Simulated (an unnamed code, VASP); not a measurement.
## One calculation of InPd, two programs

File INCAR:

```
ALGO = Normal ; EDIFF = 1E-6
ENCUT = 500 ; GGA = PE
GGA_COMPAT = False ; ISIF = 2
ISMEAR = -1 ; LASPH = True
LCHARG = False ; LREAL = False
LWAVE = False ; NBANDS = 18
NELM = 120 ; PREC = Accurate
SIGMA = 0.05
```

The input KPOINTS:

```
k-points
0
Gamma
  7 7 7
```

File POSCAR:

```
InPd
1.0
    3.2718847800     -0.0163594239      0.0000000000
   -0.0163594239      3.2718847800      0.0000000000
    0.0000000000      0.0000000000      3.2718847800
In Pd
1 1
Direct
    0.0000000000      0.0000000000      0.0000000000
    0.5000000000      0.5000000000      0.5000000000
```

File input.yaml:

```yaml
crystal:
  lattice:
    - [3.27188478, -0.0163594239, 0.0]
    - [-0.0163594239, 3.27188478, 0.0]
    - [0.0, 0.0, 3.27188478]
  atoms:
    - { symbol: In, position: [0.0, 0.0, 0.0] }
    - { symbol: Pd, position: [0.5, 0.5, 0.5] }
hamiltonian:
  xc: pbe
  pseudopotentials: { kind: paw }
kpoints:
  mp_grid: { grid: [7, 7, 7] }
scf:
  occupations: { method: fermi_dirac, width: 0.05 }
output:
  forces: true
  stress: true
  eigenvalues: true
```

Alike in both runs: task single point; functional PBE; k mesh 7 × 7 × 7; occupations fermi-dirac, width 0.05 eV; no spin polarisation.

```csv
,VASP,unnamed code
version,VASP 6.6.1,unnamed code
potentials or method,"VASP PAW PBE potentials, release 64 (In_d, Pd)",unnamed-code PAW
plane-wave cutoff (eV),500,420
valence electrons in the cell,23,31
```

VASP gave:

- gap on the k mesh at the Fermi level (eV): none
- pressure (GPa): 4.0
- traceless stress, the component that is largest in VASP (GPa): 0.41

**Question.** Which values does the unnamed code return?

**Answer.** gap on the k mesh at the Fermi level (eV): none; pressure (GPa): 3.9; traceless stress, the component that is largest in VASP (GPa): 0.41.

A gap of «none» marks a metal or a gap that the smearing closes. With one functional, cell and mesh, what is left measures potentials, basis and numerics. VASP's potentials hold 23 valence electrons a cell and the unnamed code's 31, so a difference there can come from the potentials and not from the codes.

How long it took:

|  | VASP | unnamed code |
| --- | --- | --- |
| wall time | not given | 1.2 s |
| run on | 1 core | 2 threads |
| processor | Intel Xeon 8259CL | Arm Neoverse V2 |
| launch command | `mpirun -np 1 vasp_std > vasp.out` | `dft run input.yaml --threads 2 --pin off --max-ram 5632MiB --backend cpu --events-out ev --progress --plain --runs-dir out` |

Each run was timed once on a host shared with other jobs, which can slow it. A run may also have computed things that aren't shown. The unnamed code was a development build.
